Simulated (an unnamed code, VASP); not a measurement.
One calculation of MgO, two programs

```
Mg O
1.0
     3.28822    0.00000    0.00000
    -1.64411    2.84768    0.00000
     0.00000    0.00000    4.88334
Mg O
2 2
Direct
  0.33333 0.66667 0.98485
  0.66667 0.33333 0.48485
  0.33333 0.66667 0.39015
  0.66667 0.33333 0.89015
```

Change from the starting cell: uniaxial_z strain -3.0%.

Alike in both runs: task single point; functional HSE06; k mesh 6 × 6 × 4; no spin polarisation.

```csv
,VASP,unnamed code
version,VASP 6.6.1,unnamed code
potentials or method,"VASP PAW PBE potentials, release 64 (Mg, O)","plane waves, PAW"
plane-wave cutoff (eV),520,420
occupations,"gaussian, width 0.01 eV",fixed
valence electrons in the cell,16,32
```

|  | VASP | unnamed code | unnamed code less VASP |
| --- | --- | --- | --- |
| gap on the k mesh at the Fermi level (eV) | 5.18 | 5.21 | +0.030 |
| pressure (GPa) | 3.3 | 3.3 | +0.04 |
| traceless stress, the component that is largest in VASP (GPa) | -0.05 | -0.06 | -0.007 |
| rms of the force components (eV/Å) | 0.005 | 0.006 | +0.0012 |

Atom by atom the forces differ by 0.001 eV/Å (rms over components). VASP's potentials hold 16 valence electrons a cell and the unnamed code's 32, so a difference there can come from the potentials and not from the codes. The unnamed code's warnings: stress exchange threshold loose, stress scf threshold loose.

How long it took:

|  | VASP | unnamed code |
| --- | --- | --- |
| wall time | not given | 18 s |
| run on | 1 core | 2 threads |
| processor | Intel Xeon 6975P-C (Granite Rapids) | AMD EPYC 7R13 (Zen 3) |
| GPUs | none | 1 NVIDIA H100 GPU |
| launch command | `mpirun -np 1 vasp_std > vasp.out` | not recorded |

Each time is that of a single run on a shared host, so it is rough. A time includes anything else that the run computed. The unnamed code was a development build. These times show the scale of the cost.
